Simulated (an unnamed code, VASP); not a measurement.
# SiC4: VASP beside the unnamed code

```
Si C
1.0
     2.47024    0.00000    0.00000
    -1.23512    2.13929    0.00000
     0.00000    0.00000   24.11488
Si C
2 8
Cartesian
  1.2351 0.7131 4.1519
  0.0000 1.4262 19.9629
  1.2351 0.7131 24.1151
  1.2351 0.7131 8.3299
  1.2351 0.7131 12.0572
  1.2351 0.7131 15.7841
  0.0000 1.4262 -0.0002
  0.0000 1.4262 8.3308
  0.0000 1.4262 12.0577
  0.0000 1.4262 15.7850
```

Alike in both runs: functional PBE; k mesh 6 × 6 × 1; occupations gaussian, width 0.1 eV; no spin polarisation.

The unnamed code relaxed the structure, and its values are those at the end. VASP's run is a single point on that final structure, the one shown.

```csv
,VASP,unnamed code
version,VASP 6.6.1,unnamed code
potentials or method,"VASP PAW PBE potentials, release 64 (Si, C)","scalar-relativistic, plane waves, PAW"
plane-wave cutoff (eV),520,420
valence electrons in the cell,40,40
```

VASP gave:

| Quantity | Value |
| --- | --- |
| gap on the k mesh at the Fermi level (eV) | 0.04 |
| least direct gap on the mesh (eV) | 0.24 |
| pressure (GPa) | 0.4 |
| rms of the force components (eV/Å) | 0.005 |

Problem. What did the unnamed code give for the same quantities?

Solution. gap on the k mesh at the Fermi level (eV): 0.04; least direct gap on the mesh (eV): 0.24; pressure (GPa): 0.2; rms of the force components (eV/Å): 0.005.

With one functional, cell and mesh, what is left measures potentials, basis and numerics.

The k mesh is coarse, so the values compare programs but aren't converged.

Run times:

- unnamed code: 91 s of wall time on 1 thread of an Intel Xeon at 2.7 GHz, started by `dft run input.yaml --threads 1 --pin off --max-ram 2560MiB --backend cpu --events-out ev --progress --plain --runs-dir out`.

Each run was timed once on a shared host, so it is rough. The unnamed code's time covers its whole relaxation, of 30 steps. The unnamed code was a development build.
